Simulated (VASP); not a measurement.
# CmC (Pm-3m) in VASP: single point with PBE

Aim: the single point of CmC with PBE.

All numbers are computed with VASP 6.6.1; they aren't measurements. Logs are shortened: lines on timing, memory, paths and dates and some standing lists are left out, and cuts for length are marked.

### Step 1. The cell of the first run

The structure is cubic, space group Pm-3m (No. 221). Conventional cell: a = 3.143 Å, b = 3.143 Å, c = 3.143 Å, α = 90.00°, β = 90.00°, γ = 90.00°. Cm (site symmetry m-3m) has 8 C at 2.72 Å and 6 Cm at 3.14 Å within 3.6 Å. C (site symmetry m-3m) has 8 Cm at 2.72 Å and 6 C at 3.14 Å within 3.6 Å.

### Step 2. Single point, PBE, collinear spin

Contents of INCAR:

```
PREC = Accurate
ENCUT = 520
EDIFF = 1E-6
ISMEAR = 0
SIGMA = 0.05
LREAL = False
LASPH = True
NELM = 150
ALGO = Fast
ISIF = 2
LWAVE = False
LCHARG = False
ISPIN = 2
MAGMOM = 6 0
LORBIT = 11
LMAXMIX = 6
GGA = PE
NBANDS = 22
```

Contents of KPOINTS:

```
Automatic mesh
0
Gamma
  6 6 6
```

Contents of POSCAR:

```
CmC
1.0
    3.1431229832      0.0000000000      0.0000000000
    0.0000000000      3.1431229832      0.0000000000
    0.0000000000      0.0000000000      3.1431229832
Cm C
1 1
Direct
    0.0000000000      0.0000000000      0.0000000000
    0.5000000000      0.5000000000      0.5000000000
```

Potentials or basis: VASP PAW PBE potentials, release 64 (Cm, C).

Launch:

```bash
> cat potpaw_PBE.64/Cm/POTCAR potpaw_PBE.64/C/POTCAR > POTCAR
> mpirun -np 1 vasp_std > vasp.out
```

OUTCAR:

```text
PREC = Accurate
   ENCUT = 520
   EDIFF = 1E-6
   ISMEAR = 0
   LREAL = False
   LASPH = True
   NELM = 150
   ISIF = 2
   ISPIN = 2
   LORBIT = 11
   GGA = PE

 ion  position               nearest neighbor table
   1  0.000  0.000  0.000-   2 2.72   2 2.72   2 2.72   2 2.72   2 2.72   2 2.72   2 2.72   2 2.72

   2  0.500  0.500  0.500-   1 2.72   1 2.72   1 2.72   1 2.72   1 2.72   1 2.72   1 2.72   1 2.72

  LATTYP: Found a simple cubic cell.
 ALAT       =     3.1431229832

  Lattice vectors:

 A1 = (   3.1431229832,   0.0000000000,   0.0000000000)
 A2 = (   0.0000000000,   3.1431229832,   0.0000000000)
 A3 = (   0.0000000000,   0.0000000000,   3.1431229832)

Analysis of symmetry for initial positions (statically):
=====================================================================
 Subroutine PRICEL returns:
 Original cell was already a primitive cell.

 Routine SETGRP: Setting up the symmetry group for a
 simple cubic supercell.

 Subroutine GETGRP returns: Found 48 space group operations
 (whereof 48 operations were pure point group operations)
 out of a pool of 48 trial point group operations.

The static configuration has the point symmetry O_h .

Analysis of symmetry for dynamics (positions and initial velocities):
=====================================================================
 Subroutine PRICEL returns:
 Original cell was already a primitive cell.

 Routine SETGRP: Setting up the symmetry group for a
 simple cubic supercell.

 Subroutine GETGRP returns: Found 48 space group operations
 (whereof 48 operations were pure point group operations)
 out of a pool of 48 trial point group operations.

The dynamic configuration has the point symmetry O_h .

Analysis of structural, dynamic, and magnetic symmetry:
=====================================================================
 Subroutine PRICEL returns:
 Original cell was already a primitive cell.

 Routine SETGRP: Setting up the symmetry group for a
 simple cubic supercell.

 Subroutine GETGRP returns: Found 48 space group operations
 (whereof 48 operations were pure point group operations)
 out of a pool of 48 trial point group operations.

The overall configuration has the point symmetry O_h .

 Subroutine INISYM returns: Found 48 space group operations
[... 112 lines left out ...]
     AMIX_MAG =   1.60;   BMIX_MAG =  1.00
  volume/ion in A,a.u.               =      15.53       104.77
  Fermi-wavevector in a.u.,A,eV,Ry     =   1.459445  2.757951 28.980127  2.129979
  Thomas-Fermi vector in A             =   2.576011
   LORBIT       =     11    0 simple, 1 ext, 2 COOP (PROOUT), +10 PAW based schemes
   GGA     = PE    functional components
   LHFCALC =     F    Hartree Fock is set to
   AEXX    =    0.0000 exact exchange contribution
   IVDW    =     0    specifies the selected vdW correction
   LEPSILON=     F    determine dielectric tensor
   LRPA    =     F    only Hartree local field effects (RPA)
 spin polarized calculation
 RMM-DIIS sequential band-by-band and
 Gauss-broadening in eV      SIGMA  =   0.05
  energy-cutoff  :      520.00
  volume of cell :       31.05
 maximum number of plane-waves:       848
 NGX is ok and might be reduce to    24
   NGX = 11   NGY = 11   NGZ = 11

 number of electron      22.0000002 magnetization       6.0205418

 Free energy of the ion-electron system (eV)
  ---------------------------------------------------
  ext. energy  EPLUGINS =         0.00000000
  ---------------------------------------------------
  free energy    TOTEN  =       -25.81691256 eV

  energy without entropy =      -25.81523636  energy(sigma->0) =      -25.81607446

 E-fermi :  10.5776     XC(G=0): -12.3288

 val. band max:       10.4977128990   @ k =   0.1667   0.0000   0.0000
 cond. band min:      10.5886401821   @ k =   0.1667   0.1667   0.1667
 fundamental gap:      0.0909272831
 Fermi energy:        10.5776152009

 spin component 1

 k-point     1 :       0.0000    0.0000    0.0000
  band No.  band energies     occupation
      1     -40.7474      1.00000
      2      -9.8717      1.00000
      3      -9.8717      1.00000
      4      -9.8717      1.00000
      5      -0.1100      1.00000
      6       8.3873      1.00000
[... 489 lines left out ...]
     21      22.1942      0.00000
     22      22.3378      0.00000
 Fermi energy:        10.5776152009

 spin component 2

 k-point     1 :       0.0000    0.0000    0.0000
  band No.  band energies     occupation
      1     -37.2478      1.00000
      2      -7.2581      1.00000
      3      -7.2581      1.00000
      4      -7.2581      1.00000
      5      -0.5326      1.00000
      6      10.5962      0.29981
[... 489 lines left out ...]
     21      23.4780      0.00000
     22      24.4340      0.00000

------------------------ aborting loop because EDIFF is reached ----------------------------------------

  FORCE on cell =-STRESS in cart. coord.  units (eV):
  Direction    XX          YY          ZZ          XY          YZ          ZX
  --------------------------------------------------------------------------------------
  -------------------------------------------------------------------------------------
  Total       -1.2151364     -1.2151364     -1.2151364      0.0000000     -0.0000000      0.0000000
  in kB      -62.6976842    -62.6976842    -62.6976842      0.0000000     -0.0000000      0.0000000
  external PRESSURE =     -62.6976842 kB  Pullay stress =       0.0000000 kB

 VOLUME and BASIS-vectors are now :
 -----------------------------------------------------------------------------
  energy-cutoff  :      520.00
  volume of cell :       31.05
      direct lattice vectors                 reciprocal lattice vectors
     3.143122983  0.000000000  0.000000000     0.318154907  0.000000000  0.000000000
     0.000000000  3.143122983  0.000000000     0.000000000  0.318154907  0.000000000
     0.000000000  0.000000000  3.143122983     0.000000000  0.000000000  0.318154907

 POSITION                                       TOTAL-FORCE (eV/Angst)
 -----------------------------------------------------------------------------------
      0.00000      0.00000      0.00000         0.000000      0.000000      0.000000
      1.57156      1.57156      1.57156         0.000000      0.000000      0.000000
 -----------------------------------------------------------------------------------
    total drift:                                0.000000      0.000000      0.000000

  FREE ENERGIE OF THE ION-ELECTRON SYSTEM (eV)
  ---------------------------------------------------
  free  energy   TOTEN  =       -25.8169125558 eV

  energy  without entropy=      -25.8152363560  energy(sigma->0) =      -25.81607446

 total charge

# of ion       s       p       d       f       tot
--------------------------------------------------
    1        2.187   6.260   0.890   7.054  16.392
    2        0.891   1.318   0.000   0.000   2.210
--------------------------------------------------
tot          3.078   7.579   0.890   7.054  18.601

 magnetization (x)

# of ion       s       p       d       f       tot
--------------------------------------------------
    1        0.038  -0.077   0.234   6.282   6.477
    2       -0.030  -0.369   0.000   0.000  -0.399
--------------------------------------------------
tot          0.008  -0.446   0.234   6.282   6.078
```

OSZICAR:

```text
N       E                     dE             d eps       ncg     rms          rms(c)
DAV:   1     0.137000388498E+03    0.13700E+03   -0.98832E+03  1904   0.143E+03
DAV:   2    -0.630548928716E+01   -0.14331E+03   -0.13185E+03  1874   0.265E+02
DAV:   3    -0.261620508973E+02   -0.19857E+02   -0.19262E+02  2072   0.938E+01
[... 15 lines left out ...]
RMM:  19    -0.258169061874E+02   -0.12802E-04   -0.65186E-05  2680   0.379E-02    0.235E-02
RMM:  20    -0.258169083827E+02   -0.21953E-05   -0.32531E-05  2351   0.246E-02    0.125E-02
RMM:  21    -0.258169105481E+02   -0.21654E-05   -0.16587E-05  1985   0.163E-02    0.104E-02
RMM:  22    -0.258169118357E+02   -0.12877E-05   -0.11849E-05  1685   0.118E-02    0.590E-03
RMM:  23    -0.258169125558E+02   -0.72007E-06   -0.70026E-06  1492   0.871E-03
   1 F= -.25816913E+02 E0= -.25816074E+02  d E =-.167620E-02  mag=     6.0209
```

stdout:

```text
POSCAR found type information on POSCAR CmC
 POSCAR found :  2 types and       2 ions
 scaLAPACK will be used
 LDA part: xc-table for (Slater+PW92), standard interpolation
 POSCAR, INCAR and KPOINTS ok, starting setup
 FFT: planning ... GRIDC
 FFT: planning ... GRID_SOFT
 FFT: planning ... GRID
 WAVECAR not read
 entering main loop
```

Wall time 39 s (1 thread of Intel Xeon Platinum 8488C (Sapphire Rapids), shared host); peak memory 0.17 GiB.

What came out:

```
Free energy                                           : -25.8169 eV
Pressure                                              : -6.3 GPa
Band gap on the k mesh                                : zero (filled and empty bands overlap)
Net moment                                            : 6.02 μB per cell
Site moments                                          : Cm +6.48; C -0.40 μB
Valence electrons inside the program's atomic spheres : Cm 16.39; C 2.21
```

Caveat: the magnetic or orbital state may not be the lowest; the cell stands under tension; spin-orbit coupling is left out, which moves the levels of the heavy elements.

The gap in the log of VASP goes by the Fermi energy; the results here count the filled bands.